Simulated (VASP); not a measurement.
Write the native input for VASP 6.6.1 that does the following.

```yaml
Task: single point
Functional: LDA
Potentials_or_basis: VASP PAW LDA potentials, release 64 (Co)
Cutoff: 520 eV
k_mesh: 20 × 20 × 12
Occupations: gaussian, width 0.05 eV
Spin: no spin polarisation
Dipole_correction: no
Further_INCAR_settings: ALGO = Normal; EDIFF = 1e-06; NBANDS = 16
```

The structure of Co lies in POSCAR:

```
Co
1.0
    2.4294441922      0.0000000000      0.0000000000
   -1.2147220961      2.1039603875      0.0000000000
    0.0000000000      0.0000000000      3.9179299248
Co
2
Direct
    0.3333333333      0.6666666667      0.7500000000
    0.6666666667      0.3333333333      0.2500000000
```

One way to write it, as run:

INCAR

```
PREC = Accurate
ENCUT = 520
EDIFF = 1E-6
ISMEAR = 0
SIGMA = 0.05
LREAL = False
LASPH = True
NELM = 60
ALGO = Normal
ISIF = 2
LWAVE = False
LCHARG = False
GGA = CA
NBANDS = 16
```

KPOINTS

```
regular mesh
0
Gamma
  20 20 12
```

Potentials or basis: VASP PAW LDA potentials, release 64 (Co).

Command:

```bash
$ cat potpaw_LDA.64/Co/POTCAR > POTCAR
$ mpirun -np 1 vasp_std > vasp.out
```

Results of the run:

```
Pressure               : -12.5 GPa
Band gap on the k mesh : zero (bands 9 and 10 overlap by 1.63 eV)
```

Caveat: the cell stands under tension; the run has no spin polarisation.

It took 38 s on 1 thread of Intel(R) Xeon(R) 6975P-C (Granite Rapids), with other jobs on the host, peak memory 0.18 GiB.
